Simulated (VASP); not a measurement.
# SiGe3 (P4/mmm) in VASP: single point with PBE

Aim: the single point of SiGe3 with PBE.

All numbers are computed with VASP 6.6.1; they aren't measurements. Logs are shortened: lines on timing, memory, paths and dates and some standing lists are left out, and cuts for length are marked.

## Step 1: The cell of the first run

Symmetry: P4/mmm, No. 123, tetragonal system. The conventional cell has a = 3.637 Å, b = 3.637 Å, c = 5.580 Å, α = 90.00°, β = 90.00°, γ = 90.00°. Si (site symmetry 4/mmm) has 10 Ge at 2.79 to 2.90 Å and 4 Si at 3.64 Å within 3.7 Å. Within 3.7 Å of Ge (site symmetry 4mm) lie 10 Ge at 2.70 to 3.64 Å and 4 Si at 2.90 Å. Within 3.7 Å of Ge (site symmetry 4/mmm) lie 2 Si at 2.79 Å and 12 Ge at 2.95 to 3.64 Å.

The cell was generated, and may not be a known phase.

## Step 2: Single point, PBE

Contents of INCAR:

```
SYSTEM = SiGe3
ALGO = Normal ; EDIFF = 1E-6
ENCUT = 500 ; GGA = PE
GGA_COMPAT = .FALSE. ; ISIF = 2
ISMEAR = 0 ; LASPH = .TRUE.
LCHARG = .FALSE. ; LREAL = .FALSE.
LWAVE = .FALSE. ; NBANDS = 31
NELM = 120 ; PREC = Accurate
SIGMA = 0.2
```

Contents of KPOINTS:

```
k-points
0
G
  5 5 4
  0 0 0
```

Contents of POSCAR:

```
SiGe3
1.0
    3.6365468594      0.0000000000      0.0000000000
    0.0000000000      3.6365468594      0.0000000000
    0.0000000000      0.0000000000      5.5801398698
Si Ge
1 3
Direct
    0.5000000000      0.5000000000      0.5000000000
    0.0000000000      0.0000000000      0.7418856539
    0.0000000000      0.0000000000      0.2581143461
    0.5000000000      0.5000000000      0.0000000000
```

Potentials or basis: VASP PAW PBE potentials, release 64 (Si, Ge_d).

Started as:

```bash
$ cat potpaw_PBE.64/Si/POTCAR potpaw_PBE.64/Ge_d/POTCAR > POTCAR
$ mpirun -np 1 vasp_std > vasp.out
```

OUTCAR:

```text
SYSTEM = SiGe3
   EDIFF = 1E-6
   ENCUT = 500
   GGA = PE
   ISIF = 2
   ISMEAR = 0
   LASPH = .TRUE.
   LREAL = .FALSE.
   NELM = 120
   PREC = Accurate

 ion  position               nearest neighbor table
   1  0.500  0.500  0.500-   4 2.79   4 2.79   2 2.90   3 2.90   2 2.90   3 2.90   2 2.90   3 2.90
                             2 2.90   3 2.90
   2  0.000  0.000  0.742-   3 2.70   3 2.88   1 2.90   1 2.90   1 2.90   1 2.90
   3  0.000  0.000  0.258-   2 2.70   2 2.88   1 2.90   1 2.90   1 2.90   1 2.90
   4  0.500  0.500  0.000-   1 2.79   1 2.79

  LATTYP: Found a simple tetragonal cell.
 ALAT       =     3.6365468594
 C/A-ratio  =     1.5344611483

  Lattice vectors:

 A1 = (   3.6365468594,   0.0000000000,   0.0000000000)
 A2 = (   0.0000000000,   3.6365468594,   0.0000000000)
 A3 = (   0.0000000000,   0.0000000000,   5.5801398698)

Analysis of symmetry for initial positions (statically):
=====================================================================
 Subroutine PRICEL returns:
 Original cell was already a primitive cell.

 Routine SETGRP: Setting up the symmetry group for a
 simple tetragonal supercell.

 Subroutine GETGRP returns: Found 16 space group operations
 (whereof 16 operations were pure point group operations)
 out of a pool of 16 trial point group operations.

The static configuration has the point symmetry D_4h.

Analysis of symmetry for dynamics (positions and initial velocities):
=====================================================================
 Subroutine PRICEL returns:
 Original cell was already a primitive cell.

 Routine SETGRP: Setting up the symmetry group for a
 simple tetragonal supercell.

 Subroutine GETGRP returns: Found 16 space group operations
 (whereof 16 operations were pure point group operations)
 out of a pool of 16 trial point group operations.

The dynamic configuration has the point symmetry D_4h.

 Subroutine INISYM returns: Found 16 space group operations
 (whereof 16 operations are pure point group operations),
 and found     1 'primitive' translations

----------------------------------------------------------------------------------------

                                     Primitive cell

  volume of cell :      73.7944

  direct lattice vectors                    reciprocal lattice vectors
[... 82 lines left out ...]
   ENCUT  =  500.0 eV  36.75 Ry    6.06 a.u.   6.63  6.63 10.17*2*pi/ulx,y,z
   NELM   =    120;   NELMIN=  2; NELMDL= -5     # of ELM steps
   EDIFF  = 0.1E-05   stopping-criterion for ELM
   LREAL  =      F    real-space projection
   EDIFFG = 0.1E-04   stopping-criterion for IOM
   NSW    =      0    number of steps for IOM
   IBRION =     -1    ionic relax: 0-MD 1-quasi-New 2-CG
   NFREE  =      0    steps in history (QN), initial steepest desc. (CG)
   ISIF   =      2    stress and relaxation
   ISYM   =      2    0-nonsym 1-usesym 2-fastsym
   POTIM  = 0.5000    time-step for ionic-motion
   TEBEG  =    0.0;   TEEND  =   0.0 temperature during run
   PSTRESS=    0.0 pullay stress
   NELECT =      46.0000    total number of electrons
   NUPDOWN=      -1.0000    fix difference up-down
   EMIN   =  10.00;   EMAX   =-10.00  energy-range for DOS
   EFERMI =   0.00;   METHOD = LEGACY
   ISMEAR =     0;   SIGMA  =   0.20  broadening in eV -4-tet -1-fermi 0-gaus
   EFERMI_NEDOS =   21; number of points for ismear=-14 and -15
   IALGO  =     38    algorithm
   IMIX   =      4    mixing-type and parameters
     AMIX     =   0.40;   BMIX     =  1.00
     AMIX_MAG =   1.60;   BMIX_MAG =  1.00
  volume/ion in A,a.u.               =      18.45       124.50
  Fermi-wavevector in a.u.,A,eV,Ry     =   1.398469  2.642724 26.609139  1.955717
  Thomas-Fermi vector in A             =   2.521624
   LORBIT       =      0    0 simple, 1 ext, 2 COOP (PROOUT), +10 PAW based schemes
   GGA     = PE    functional components
   LHFCALC =     F    Hartree Fock is set to
   AEXX    =    0.0000 exact exchange contribution
   IVDW    =     0    specifies the selected vdW correction
   LEPSILON=     F    determine dielectric tensor
   LRPA    =     F    only Hartree local field effects (RPA)
 non-spin polarized calculation
 Gauss-broadening in eV      SIGMA  =   0.20
  energy-cutoff  :      500.00
  volume of cell :       73.79
 maximum number of plane-waves:      1924
 NGX is ok and might be reduce to    28

 number of electron      46.0000047 magnetization

 Free energy of the ion-electron system (eV)
  ---------------------------------------------------
  ext. energy  EPLUGINS =         0.00000000
  ---------------------------------------------------
  free energy    TOTEN  =       -17.41030716 eV

  energy without entropy =      -17.38151114  energy(sigma->0) =      -17.39590915

 E-fermi :   6.9462     XC(G=0): -11.0953

 val. band max:        6.9105507232   @ k =   0.4000   0.0000   0.2500
 cond. band min:       6.9762333108   @ k =   0.4000   0.2000   0.5000
 fundamental gap:      0.0656825876
 Fermi energy:         6.9462263514

 k-point     1 :       0.0000    0.0000    0.0000
  band No.  band energies     occupation
      1     -17.7557      2.00000
      2     -17.7036      2.00000
      3     -17.6932      2.00000
      4     -17.6787      2.00000
      5     -17.6787      2.00000
      6     -17.6691      2.00000
[... 601 lines left out ...]
     30      12.6960      0.00000
     31      12.8425      0.00000

------------------------ aborting loop because EDIFF is reached ----------------------------------------

  FORCE on cell =-STRESS in cart. coord.  units (eV):
  Direction    XX          YY          ZZ          XY          YZ          ZX
  --------------------------------------------------------------------------------------
  -------------------------------------------------------------------------------------
  Total       -0.1179144     -0.1179144      0.3141568      0.0000000     -0.0000000      0.0000000
  in kB       -2.5600830     -2.5600830      6.8207727      0.0000000     -0.0000000      0.0000000
  external PRESSURE =       0.5668689 kB  Pullay stress =       0.0000000 kB

 VOLUME and BASIS-vectors are now :
 -----------------------------------------------------------------------------
  energy-cutoff  :      500.00
  volume of cell :       73.79
      direct lattice vectors                 reciprocal lattice vectors
     3.636546859  0.000000000  0.000000000     0.274986144  0.000000000  0.000000000
     0.000000000  3.636546859  0.000000000     0.000000000  0.274986144  0.000000000
     0.000000000  0.000000000  5.580139870     0.000000000  0.000000000  0.179206977

 POSITION                                       TOTAL-FORCE (eV/Angst)
 -----------------------------------------------------------------------------------
      1.81827      1.81827      2.79007        -0.000000      0.000000      0.000000
      0.00000      0.00000      4.13983         0.000000      0.000000     -0.021169
      0.00000      0.00000      1.44031         0.000000      0.000000      0.021169
      1.81827      1.81827      0.00000        -0.000000      0.000000      0.000000
 -----------------------------------------------------------------------------------
    total drift:                               -0.000000      0.000000      0.000000

  FREE ENERGIE OF THE ION-ELECTRON SYSTEM (eV)
  ---------------------------------------------------
  free  energy   TOTEN  =       -17.4103071612 eV

  energy  without entropy=      -17.3815111351  energy(sigma->0) =      -17.39590915
```

OSZICAR:

```text
N       E                     dE             d eps       ncg     rms          rms(c)
DAV:   1     0.365823322386E+03    0.36582E+03   -0.21700E+04  1337   0.381E+03
DAV:   2     0.466558983350E+02   -0.31917E+03   -0.30634E+03  1116   0.763E+02
DAV:   3    -0.145757397693E+02   -0.61232E+02   -0.59931E+02  1312   0.183E+02
DAV:   4    -0.174104069364E+02   -0.28347E+01   -0.28295E+01  1292   0.447E+01
DAV:   5    -0.174698828675E+02   -0.59476E-01   -0.59471E-01  1243   0.746E+00    0.282E+00
DAV:   6    -0.174252821375E+02    0.44601E-01   -0.61307E-02  1557   0.394E+00    0.157E+00
DAV:   7    -0.174112763419E+02    0.14006E-01   -0.45879E-02  1463   0.354E+00    0.328E-01
DAV:   8    -0.174103302900E+02    0.94605E-03   -0.51952E-03  1455   0.201E+00    0.981E-02
DAV:   9    -0.174102787499E+02    0.51540E-04   -0.13400E-03  1523   0.581E-01    0.500E-02
DAV:  10    -0.174103088195E+02   -0.30070E-04   -0.16782E-04  1341   0.198E-01    0.160E-02
DAV:  11    -0.174103073228E+02    0.14966E-05   -0.17353E-05  1485   0.197E-01    0.247E-03
DAV:  12    -0.174103071612E+02    0.16166E-06   -0.48508E-06  1048   0.614E-02
   1 F= -.17410307E+02 E0= -.17395909E+02  d E =-.287960E-01
```

stdout:

```text
POSCAR found type information on POSCAR SiGe
 POSCAR found :  2 types and       4 ions
 scaLAPACK will be used
 LDA part: xc-table for (Slater+PW92), standard interpolation
 POSCAR, INCAR and KPOINTS ok, starting setup
 FFT: planning ... GRIDC
 FFT: planning ... GRID_SOFT
 FFT: planning ... GRID
 WAVECAR not read
 entering main loop
```

It took 19 s on 1 thread of Intel Xeon 8481C, shared host; peak memory 0.19 GiB.

Results:

* Free energy: -17.4103 eV
* Pressure: 0.1 GPa
* Largest force: 0.021 eV/Å
* Band gap on the k mesh: zero (bands 23 and 24 overlap by 2.85 eV)

Forces on the atoms (eV/Å):
```
Si   0.000  0.000  0.000
Ge   0.000  0.000 -0.021
Ge   0.000  0.000  0.021
Ge   0.000  0.000  0.000
```

The gap in the log of VASP goes by the Fermi energy; the results here count the filled bands.